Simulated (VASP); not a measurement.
**LaSc2F: single point with PBE**

The system is LaSc2F.

```
CELL_PARAMETERS angstrom
4.18010 0.00000 0.00000
0.00000 4.18010 0.00000
0.00000 0.00000 4.81499
ATOMIC_POSITIONS crystal
La 0.50000 0.50000 0.00000
Sc 0.00000 0.00000 0.00000
Sc 0.00000 0.00000 0.50000
F 0.50000 0.50000 0.50000
```

The cell was generated, and may not be a known phase.

- Program: VASP 6.6.1
- Task: single point
- Functional: PBE
- Potentials or basis: VASP PAW PBE potentials, release 64 (La, Sc_sv, F)
- Cutoff: 520 eV
- k mesh: 4 × 4 × 4
- Occupations: gaussian, width 0.1 eV
- Spin: no spin polarisation

The pressure is 9.6 GPa and the band gap on the k mesh is zero (bands 20 and 21 overlap by 1.07 eV).

Stress tensor (GPa, compression positive):
```
 5.98  0.00  0.00
 0.00  5.98  0.00
 0.00  0.00 16.96
```

Levels at points of the mesh, in eV from the Fermi level:
```
           k point  band 18  band 19  band 20  band 21  band 22  band 23
(0.00, 0.00, 0.00)    -2.23    -0.73    -0.73    -0.50    -0.44     1.24
(0.50, 0.00, 0.00)    -1.01    -0.93    -0.41     0.20     0.61     1.47
(0.50, 0.50, 0.00)    -1.82    -1.68    -0.24     0.56     1.95     1.95
(0.00, 0.00, 0.50)    -1.82    -0.86    -0.23     0.54     1.10     1.10
(0.50, 0.00, 0.50)    -0.11     0.04     0.56     0.69     1.19     1.70
(0.50, 0.50, 0.50)    -0.34    -0.34     0.57     0.57     1.11     1.52
```

Run time: 42 s on 1 thread of Intel(R) Xeon(R) Platinum 8488C (Sapphire Rapids), with other jobs on the host, peak memory 0.22 GiB.

Caveat: the k points lie up to 0.38 Å⁻¹ apart, too coarse for converged energies and pressures of a metal; spin-orbit coupling is left out, which moves the levels of the heavy elements.
